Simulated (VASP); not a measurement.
# AlN: electric field gradients with LDA

AlN:

```xyz
2
Lattice="-0.0396 1.9582 1.9582 1.9582 -0.0396 1.9582 1.9582 1.9582 -0.0396" Properties=species:S:1:pos:R:3 pbc="T T T"
Al    0.0000    0.0000    0.0000
N     1.9384    1.9384    1.9384
```

This cell differs from its parent crystal: equal xy, yz and zx shear strains of -2 %.

| Quantity | Value |
| --- | --- |
| Program | VASP 6.6.1 |
| Task | electric field gradients |
| Functional | LDA |
| Potentials or basis | VASP PAW LDA potentials, release 64 (Al, N) |
| Cutoff | 520 eV |
| k mesh | 12 × 12 × 12 |
| Occupations | fermi-dirac, width 0.01 eV |
| Spin | no spin polarisation |
| Dipole correction | no |
| Further INCAR settings | ALGO = Normal; EDIFF = 1e-08; NBANDS = 11 |

```yaml
Pressure: 13.4 GPa
Band_gap_on_the_k_mesh: 4.46 eV (least direct gap 6.42 eV)
Largest_electric_field_gradient_by_atom: Al +0.6; N -8.5 V/Å²
```

Stress tensor (GPa, compression positive):
```
13.40  6.70  6.70
 6.70 13.40  6.70
 6.70  6.70 13.40
```

Levels at points of the mesh, in eV from the valence-band top:
```csv
k point,band 1,band 2,band 3,band 4,band 5,band 6,band 7,band 8
"(0.00, 0.00, 0.00)",-18.31,-0.43,-0.43,0.00,6.42,11.62,11.62,12.65
"(0.50, 0.00, 0.00)",-14.76,-9.14,-1.55,-1.28,6.38,11.03,11.46,13.68
"(0.50, 0.50, 0.00)",-13.59,-8.15,-3.49,-3.05,4.46,5.15,14.36,17.63
"(0.50, 0.50, 0.50)",-14.52,-8.85,-1.72,-1.72,5.84,10.57,10.57,14.15
```

Electric field gradients, principal values (V/Å²):
```tsv
atom	least	middle	greatest (by size)
1 Al	-0.317	-0.317	0.633
2 N	4.234	4.234	-8.468
```

Run time: 26 s on 1 thread of Intel(R) Xeon(R) Platinum 8259CL CPU @ 2.50GHz (Skylake/Cascade Lake), on a shared host, peak memory 0.15 GiB.

Caveat: the cell differs from its parent crystal (equal xy, yz and zx shear strains of -2 %); the cell stands under pressure; without QUAD_EFG the Cq values of the log hold for a quadrupole moment of 1 mb, not for the nuclei. A k mesh can miss the band edges.
